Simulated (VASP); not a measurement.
# Ti18H (a cell with a defect) in VASP: single point with PBE

Aim: the single point of Ti18H (a cell with a defect) with PBE.

All numbers are computed with VASP 6.6.1; they aren't measurements. Logs are shortened: lines on timing, memory, paths and dates and some standing lists are left out, and cuts for length are marked.

### 1 The cell of the first run

The cell holds a defect, 19 atoms: a = 7.284 Å, b = 7.284 Å, c = 7.284 Å, α = 65.98°, β = 65.98°, γ = 65.98°.

### 2 Single point, PBE

File INCAR:

```
SYSTEM = Ti18H
  PREC = Accurate
  ENCUT = 520
  EDIFF = 1E-6
  ISMEAR = 0
  SIGMA = 0.1
  LREAL = Auto
  LASPH = .True.
  NELM = 100
  ALGO = Normal
  ISIF = 2
  LWAVE = .False.
  LCHARG = .False.
  GGA = PE
  NBANDS = 124
```

File KPOINTS:

```
Automatic mesh
0
Gamma
  4 4 4
  0.5 0.5 0.5
```

File POSCAR:

```
Ti18H
1.0
    2.2897681504     -3.9659947741      5.6643452958
    2.2897681504      3.9659947741      5.6643452958
   -4.5795363009      0.0000000000      5.6643452958
Ti H
18 1
Direct
    0.3264896884      0.3365073516      0.3365047037
    0.4984231298      0.5008333700      0.5008314285
    0.6676098920      0.6661799859      0.6661771807
    0.8333744107      0.8337778404      0.8337761458
    1.0125481109     -0.0061536853     -0.0061563214
    0.1649226373      0.1669513843      0.1669495587
    0.7511901933      0.4216083168      0.0815282707
    0.9171039694      0.5829888040      0.2493590137
    0.0840751755      0.7499494771      0.4166948269
    0.2486114954      0.9163783864      0.5829932447
    0.4161112188      0.0845916191      0.7506195355
    0.5821697337      0.2518432773      0.9117917526
    0.0840752809      0.4166970001      0.7499471985
    0.2486117221      0.5829949161      0.9163764884
    0.4161112932      0.7506215675      0.0845895128
    0.5821698766      0.9117933568      0.2518415302
    0.7511906544      0.0815301654      0.4216061375
    0.9171042558      0.2493605620      0.5829869692
    0.6348251979      0.1826168360      0.1826149372
```

Potentials or basis: VASP PAW PBE potentials, release 64 (Ti_sv, H).

Command:

```console
$ cat potpaw_PBE.64/Ti_sv/POTCAR potpaw_PBE.64/H/POTCAR > POTCAR
$ mpirun -np 1 vasp_std > vasp.out
```

OUTCAR:

```text
SYSTEM = Ti18H
   PREC = Accurate
   ENCUT = 520
   EDIFF = 1E-6
   ISMEAR = 0
   LREAL = Auto
   LASPH = .True.
   NELM = 100
   ISIF = 2
   GGA = PE

 ion  position               nearest neighbor table
   1  0.326  0.337  0.337-   2 2.84   6 2.84
   2  0.498  0.501  0.501-   3 2.83   1 2.84
   3  0.668  0.666  0.666-   2 2.83   4 2.84
   4  0.833  0.834  0.834-   5 2.83   3 2.84
   5  0.013  0.994  0.994-   6 2.83   4 2.83
   6  0.165  0.167  0.167-   5 2.83   1 2.84
   7  0.751  0.422  0.082-  15 2.63  13 2.64  17 2.70   8 2.80  12 2.88
   8  0.917  0.583  0.249-  16 2.63  14 2.64  18 2.65   7 2.80   9 2.84
   9  0.084  0.750  0.417-  15 2.63  17 2.64  13 2.64  10 2.82   8 2.84
  10  0.249  0.916  0.583-  18 2.64  16 2.64  14 2.64   9 2.82  11 2.85
  11  0.416  0.085  0.751-  13 2.63  17 2.63  15 2.65  12 2.80  10 2.85
  12  0.582  0.252  0.912-  18 2.63  14 2.64  16 2.70  11 2.80   7 2.88
  13  0.084  0.417  0.750-  11 2.63   7 2.64   9 2.64  14 2.82  18 2.84
  14  0.249  0.583  0.916-   8 2.64  12 2.64  10 2.64  13 2.82  15 2.85
  15  0.416  0.751  0.085-   9 2.63   7 2.63  11 2.65  16 2.80  14 2.85
  16  0.582  0.912  0.252-   8 2.63  10 2.64  12 2.70  15 2.80  17 2.88
  17  0.751  0.082  0.422-  11 2.63   9 2.64   7 2.70  18 2.80  16 2.88
  18  0.917  0.249  0.583-  12 2.63  10 2.64   8 2.65  17 2.80  13 2.84
  19  0.635  0.183  0.183-

  LATTYP: Found a trigonal (rhomboedric) cell.
 ALAT       =     7.2840208924
 COS(alpha) =     0.4070857267

  Lattice vectors:

 A1 = (   2.2897681504,  -3.9659947741,   5.6643452958)
 A2 = (   2.2897681504,   3.9659947741,   5.6643452958)
 A3 = (  -4.5795363009,   0.0000000000,   5.6643452958)

Analysis of symmetry for initial positions (statically):
=====================================================================
 Subroutine PRICEL returns:
 Original cell was already a primitive cell.

 Routine SETGRP: Setting up the symmetry group for a
 trigonal (rhombohedral) supercell.

 Subroutine GETGRP returns: Found  2 space group operations
 (whereof  2 operations were pure point group operations)
 out of a pool of 12 trial point group operations.

The static configuration has the point symmetry C_1h.

Analysis of symmetry for dynamics (positions and initial velocities):
=====================================================================
 Subroutine PRICEL returns:
 Original cell was already a primitive cell.

 Routine SETGRP: Setting up the symmetry group for a
 trigonal (rhombohedral) supercell.

 Subroutine GETGRP returns: Found  2 space group operations
 (whereof  2 operations were pure point group operations)
 out of a pool of 12 trial point group operations.

The dynamic configuration has the point symmetry C_1h.

 Subroutine INISYM returns: Found  2 space group operations
 (whereof  2 operations are pure point group operations),
 and found     1 'primitive' translations

----------------------------------------------------------------------------------------

                                     Primitive cell

  volume of cell :     308.6346

  direct lattice vectors                    reciprocal lattice vectors
     2.289768150 -3.965994774  5.664345296     0.072787573 -0.126071775  0.058847637
     2.289768150  3.965994774  5.664345296     0.072787573  0.126071775  0.058847637
    -4.579536301  0.000000000  5.664345296    -0.145575146  0.000000000  0.058847637

  length of vectors
     7.284020892  7.284020892  7.284020892     0.157019641  0.157019641  0.157019641

  position of ions in fractional coordinates (direct lattice)
     0.326489688  0.336507352  0.336504704
     0.498423130  0.500833370  0.500831428
     0.667609892  0.666179986  0.666177181
     0.833374411  0.833777840  0.833776146
     0.012548111  0.993846315  0.993843679
     0.164922637  0.166951384  0.166949559
[... 11 lines left out ...]
     0.917104256  0.249360562  0.582986969
     0.634825198  0.182616836  0.182614937

  ion indices of the primitive-cell ions
   primitive index   ion index
                 1           1
                 2           2
                 3           3
                 4           4
                 5           5
                 6           6
[... 11 lines left out ...]
                18          18
                19          19

----------------------------------------------------------------------------------------

 KPOINTS: Automatic mesh

Automatic generation of k-mesh.
 Grid dimensions read from file:
 generate k-points for:    4    4    4

 Generating k-lattice:

  Cartesian coordinates                     Fractional coordinates (reciprocal lattice)
     0.018196893 -0.031517944  0.014711909     0.250000000  0.000000000  0.000000000
     0.018196893  0.031517944  0.014711909     0.000000000  0.250000000  0.000000000
    -0.036393787  0.000000000  0.014711909     0.000000000  0.000000000  0.250000000

  Length of vectors
     0.039254910  0.039254910  0.039254910

  Shift w.r.t. Gamma in fractional coordinates (k-lattice)
     0.500000000  0.500000000  0.500000000

 Subroutine IBZKPT returns following result:
 ===========================================

 Found     20 irreducible k-points:

 Following reciprocal coordinates:
            Coordinates               Weight
  0.125000  0.125000  0.125000      2.000000
  0.375000  0.125000  0.125000      2.000000
  0.125000  0.375000  0.125000      4.000000
 -0.375000  0.125000  0.125000      2.000000
  0.125000 -0.375000  0.125000      4.000000
 -0.125000  0.125000  0.125000      2.000000
[... 12 lines left out ...]
 -0.375000  0.375000  0.375000      2.000000
  0.375000 -0.375000  0.375000      4.000000
   k-points           NKPTS =     20   k-points in BZ     NKDIM =     20   number of bands    NBANDS=    124
   number of dos      NEDOS =    301   number of ions     NIONS =     19
   total plane-waves  NPLWV = 157464
   dimension x,y,z NGX =    54 NGY =   54 NGZ =   54
   dimension x,y,z NGXF=   108 NGYF=  108 NGZF=  108
   ions per type =              18   1
   NGX,Y,Z   is equivalent  to a cutoff of  12.32, 12.32, 12.32 a.u.
   NGXF,Y,Z  is equivalent  to a cutoff of  24.65, 24.65, 24.65 a.u.
 SYSTEM =  Ti18H
   PREC   = accura    normal or accurate (medium, high low for compatibility)
   ISTART =      0    job   : 0-new  1-cont  2-samecut
   ICHARG =      2    charge: 1-file 2-atom 10-const
   ISPIN  =      1    spin polarized calculation?
   LNONCOLLINEAR =      F non collinear calculations
   LSORBIT =      F    spin-orbit coupling
   LASPH  =      T    aspherical Exc in radial PAW
   ENCUT  =  520.0 eV  38.22 Ry    6.18 a.u.  13.54 13.54 13.54*2*pi/ulx,y,z
   NELM   =    100;   NELMIN=  2; NELMDL= -5     # of ELM steps
   EDIFF  = 0.1E-05   stopping-criterion for ELM
   LREAL  =      T    real-space projection
   EDIFFG = 0.1E-04   stopping-criterion for IOM
   NSW    =      0    number of steps for IOM
   IBRION =     -1    ionic relax: 0-MD 1-quasi-New 2-CG
   NFREE  =      0    steps in history (QN), initial steepest desc. (CG)
   ISIF   =      2    stress and relaxation
   ISYM   =      2    0-nonsym 1-usesym 2-fastsym
   POTIM  = 0.5000    time-step for ionic-motion
   TEBEG  =    0.0;   TEEND  =   0.0 temperature during run
   PSTRESS=    0.0 pullay stress
   NELECT =     217.0000    total number of electrons
   NUPDOWN=      -1.0000    fix difference up-down
   EMIN   =  10.00;   EMAX   =-10.00  energy-range for DOS
   EFERMI =   0.00;   METHOD = LEGACY
   ISMEAR =     0;   SIGMA  =   0.10  broadening in eV -4-tet -1-fermi 0-gaus
   EFERMI_NEDOS =   21; number of points for ismear=-14 and -15
   IALGO  =     38    algorithm
   IMIX   =      4    mixing-type and parameters
     AMIX     =   0.40;   BMIX     =  1.00
     AMIX_MAG =   1.60;   BMIX_MAG =  1.00
  volume/ion in A,a.u.               =      16.24       109.62
  Fermi-wavevector in a.u.,A,eV,Ry     =   1.455727  2.750925 28.832656  2.119140
  Thomas-Fermi vector in A             =   2.572728
   LORBIT       =      0    0 simple, 1 ext, 2 COOP (PROOUT), +10 PAW based schemes
   GGA     = PE    functional components
   LHFCALC =     F    Hartree Fock is set to
   AEXX    =    0.0000 exact exchange contribution
   IVDW    =     0    specifies the selected vdW correction
   LEPSILON=     F    determine dielectric tensor
   LRPA    =     F    only Hartree local field effects (RPA)
 non-spin polarized calculation
 Gauss-broadening in eV      SIGMA  =   0.10
  energy-cutoff  :      520.00
  volume of cell :      308.63
 maximum number of plane-waves:      8334
 NGX is ok and might be reduce to    54

 number of electron     216.9999969 magnetization

 Free energy of the ion-electron system (eV)
  ---------------------------------------------------
  ext. energy  EPLUGINS =         0.00000000
  ---------------------------------------------------
  free energy    TOTEN  =      -145.05108930 eV

  energy without entropy =     -144.95902775  energy(sigma->0) =     -145.00505852

 E-fermi :   8.4266     XC(G=0): -11.5942

 val. band max:        8.4203156276   @ k =   0.1250  -0.1250   0.1250
 cond. band min:       8.4268939841   @ k =   0.1250   0.3750   0.3750
 fundamental gap:      0.0065783565
 Fermi energy:         8.4266447375

 k-point     1 :       0.1250    0.1250    0.1250
  band No.  band energies     occupation
      1     -48.4756      2.00000
      2     -48.4619      2.00000
      3     -48.4482      2.00000
      4     -48.4120      2.00000
      5     -48.3917      2.00000
      6     -48.3890      2.00000
[... 112 lines left out ...]
    119       9.1727      0.00000
    120       9.1800      0.00000

 k-point     2 :       0.3750    0.1250    0.1250
  band No.  band energies     occupation
      1     -48.4714      2.00000
      2     -48.4640      2.00000
      3     -48.4486      2.00000
      4     -48.4125      2.00000
      5     -48.3930      2.00000
      6     -48.3882      2.00000
[... 2210 lines left out ...]
      3     -48.4511      2.00000
      4     -48.4159      2.00000
      5     -48.3937      2.00000
      6     -48.3873      2.00000
[... 112 lines left out ...]
    119       9.2542      0.00000
    120       9.3673      0.00000
 [bands above 120 left out]

------------------------ aborting loop because EDIFF is reached ----------------------------------------

  FORCE on cell =-STRESS in cart. coord.  units (eV):
  Direction    XX          YY          ZZ          XY          YZ          ZX
  --------------------------------------------------------------------------------------
  -------------------------------------------------------------------------------------
  Total        1.4357609      1.0075051      0.6494270      0.3708804     -0.0036776      0.0021233
  in kB        7.4532911      5.2301386      3.3712915      1.9253066     -0.0190910      0.0110223
  external PRESSURE =       5.3515738 kB  Pullay stress =       0.0000000 kB

 VOLUME and BASIS-vectors are now :
 -----------------------------------------------------------------------------
  energy-cutoff  :      520.00
  volume of cell :      308.63
      direct lattice vectors                 reciprocal lattice vectors
     2.289768150 -3.965994774  5.664345296     0.072787573 -0.126071775  0.058847637
     2.289768150  3.965994774  5.664345296     0.072787573  0.126071775  0.058847637
    -4.579536301  0.000000000  5.664345296    -0.145575146  0.000000000  0.058847637

 POSITION                                       TOTAL-FORCE (eV/Angst)
 -----------------------------------------------------------------------------------
     -0.02293      0.03973      5.66152         0.006450     -0.011173     -0.002340
     -0.00551      0.00956      8.49702         0.001864     -0.003229     -0.002444
      0.00329     -0.00567     11.32850         0.009726     -0.016846      0.001969
     -0.00092      0.00160     14.16612        -0.001372      0.002376      0.002704
     -2.24693      3.89182     11.33004         0.013532     -0.023439     -0.004555
     -0.00464      0.00805      2.82551        -0.001222      0.002116     -0.000197
[... 11 lines left out ...]
      0.00112     -2.64827      9.90950        -0.001786      0.013788      0.003336
      1.03546     -1.79346      5.66467        -0.044120      0.076419     -0.000301
 -----------------------------------------------------------------------------------
    total drift:                               -0.256231     -0.106374      0.010455

  FREE ENERGIE OF THE ION-ELECTRON SYSTEM (eV)
  ---------------------------------------------------
  free  energy   TOTEN  =      -145.0510892973 eV

  energy  without entropy=     -144.9590277484  energy(sigma->0) =     -145.00505852
```

Wall time 71 min (1 thread of Intel Xeon 8259CL, shared host); peak memory 0.69 GiB.

Results:

- Free energy: -145.0511 eV
- Pressure: 0.5 GPa
- Largest force: 0.088 eV/Å
- Band gap on the k mesh: zero (an odd number of electrons rules out a gap without spin polarisation)

Forces in eV/Å, atoms in the order of the input:
```
Ti   0.006 -0.011 -0.002
Ti   0.002 -0.003 -0.002
Ti   0.010 -0.017  0.002
Ti  -0.001  0.002  0.003
Ti   0.014 -0.023 -0.005
Ti  -0.001  0.002  0.000
Ti   0.023 -0.001 -0.005
Ti  -0.011  0.008  0.003
Ti  -0.005  0.009 -0.008
Ti   0.002 -0.004  0.015
Ti   0.011 -0.017 -0.009
Ti   0.018  0.009  0.006
Ti  -0.005  0.009 -0.008
Ti   0.003 -0.004  0.015
Ti   0.009 -0.018 -0.009
Ti  -0.017 -0.011  0.006
Ti  -0.010 -0.020 -0.005
Ti  -0.002  0.014  0.003
H   -0.044  0.076  0.000
```

Stress tensor (GPa, compression positive):
```
0.75 0.19 0.00
0.19 0.52 0.00
0.00 0.00 0.34
```

Levels at points of the mesh, in eV from the Fermi level:
```
           k point  band 106  band 107  band 108  band 109  band 110  band 111
(0.12, 0.12, 0.12)     -0.20     -0.13     -0.12     -0.09     -0.07     -0.06
```
